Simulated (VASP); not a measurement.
The system is ZrTa.

```xyz
2
Lattice="3.2335 0.0000 0.0000 0.0000 3.2335 0.0000 0.0000 0.0000 3.2335" Properties=species:S:1:pos:R:3 pbc="T T T"
Zr    0.0000    0.0000    0.0000
Ta    1.6167    1.6167    1.6167
```

* Program: VASP 6.6.1
* Task: relaxation of cell and atoms
* Functional: PBE
* Potentials or basis: VASP PAW PBE potentials, release 64 (Zr_sv, Ta_pv)
* Cutoff: 600 eV
* k mesh: 6 × 6 × 6
* Occupations: gaussian, width 0.1 eV
* Spin: no spin polarisation

At the start: pressure 34.8 GPa; volume 16.90 Å³/atom.

Problem. Where does the relaxation end?

Solution. Over 5 steps the energy falls by 320.8 meV/atom and the volume is 20.38 Å³/atom (+20.6 %); space group Pm-3m (No. 221, to 0.1 Å) before and after.

The path:
```
step  energy change (eV)  largest force (eV/Å)  pressure (GPa)  volume (Å³)
   1              0.0000                0.0000           34.77        33.81
   2              0.6364                0.0000          -22.80        55.12
   3             -0.6382                0.0000           -1.78        41.38
   4             -0.6415                0.0000           -0.38        40.91
   5             -0.6416                0.0000            0.08        40.76
```

Final structure:
```
CELL_PARAMETERS angstrom
3.44142 0.00000 0.00000
0.00000 3.44142 0.00000
0.00000 0.00000 3.44142
ATOMIC_POSITIONS crystal
Zr 0.00000 0.00000 0.00000
Ta 0.50000 0.50000 0.50000
```

Caveat: the volume moved by over 15 % at a fixed basis, so the end points are rough.

The PBE cell relaxation behind this (2 atoms in its input) needed 29 s (wall time) on one MPI rank of Intel Xeon 6975P-C (Granite Rapids). Launch command: `mpirun -np 1 vasp_std > vasp.out`. The host was shared with other jobs, which can slow a run.
